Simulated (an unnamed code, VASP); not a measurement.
Bi in VASP and in the unnamed code

INCAR

```
SYSTEM = Bi
AGGAC = 1.0 ; AGGAX = 1.0
ALDAC = 0.0 ; ALDAX = 1.0
ALGO = Normal ; EDIFF = 1E-7
ENCUT = 520 ; GGA = B5
ISIF = 2 ; ISMEAR = -1
LASPH = .TRUE. ; LCHARG = .TRUE.
LELF = .TRUE. ; LREAL = .FALSE.
LVHAR = .TRUE. ; LWAVE = .FALSE.
NBANDS = 22 ; NELM = 80
PREC = Accurate ; SIGMA = 0.1
```

File KPOINTS:

```
k-points
0
G
  11 11 6
  0 0 0
```

Contents of POSCAR:

```
Bi
1.0
    3.7212082126      0.0000000000      0.0000000000
   -1.8606041063      3.2226608449      0.0000000000
    0.0000000000      0.0000000000      6.1761054647
Bi
2
Direct
    0.3333333333      0.6666666667      0.2500000000
    0.6666666667      0.3333333333      0.7500000000
```

Input for the unnamed code:

```yaml
crystal:
  lattice:
    - [3.7212082126, 0.0, 0.0]
    - [-1.8606041063, 3.2226608449, 0.0]
    - [0.0, 0.0, 6.1761054647]
  atoms:
    - { symbol: Bi, position: [0.3333333333, 0.6666666667, 0.25] }
    - { symbol: Bi, position: [0.6666666667, 0.3333333333, 0.75] }
hamiltonian:
  xc: blyp
  pseudopotentials:
    kind: paw
    paw:
      Bi: "pseudopotentials/Bi.paw"
basis:
  ecutwfc: 420
  fft_grid_basis: typed
kpoints:
  mp_grid: { grid: [11, 11, 6], shift: [0, 0, 0] }
magnetization:
  spin_polarized: false
scf:
  occupations: { method: fermi_dirac, width: 0.1 }
  lower_state_search: "off"
output:
  stress: true
```

Alike in both runs: task single point; functional BLYP; k mesh 11 × 11 × 6; occupations fermi-dirac, width 0.1 eV; no spin polarisation.

|  | VASP | unnamed code |
| --- | --- | --- |
| version | VASP 6.6.1 | unnamed code |
| potentials or method | VASP PAW PBE potentials, release 64 (Bi_d) | plane waves (420 eV) with PAW, scalar-relativistic |
| plane-wave cutoff (eV) | 520 | 420 |
| valence electrons in the cell | 30 | 30 |

|  | VASP | unnamed code | unnamed code less VASP |
| --- | --- | --- | --- |
| pressure (GPa) | -2.6 | -2.6 | -0.04 |
| traceless stress, the component that is largest in VASP (GPa) | 0.43 | 0.45 | +0.014 |

VASP's potentials were made for PBE, not for BLYP.

Spin-orbit coupling is off throughout.
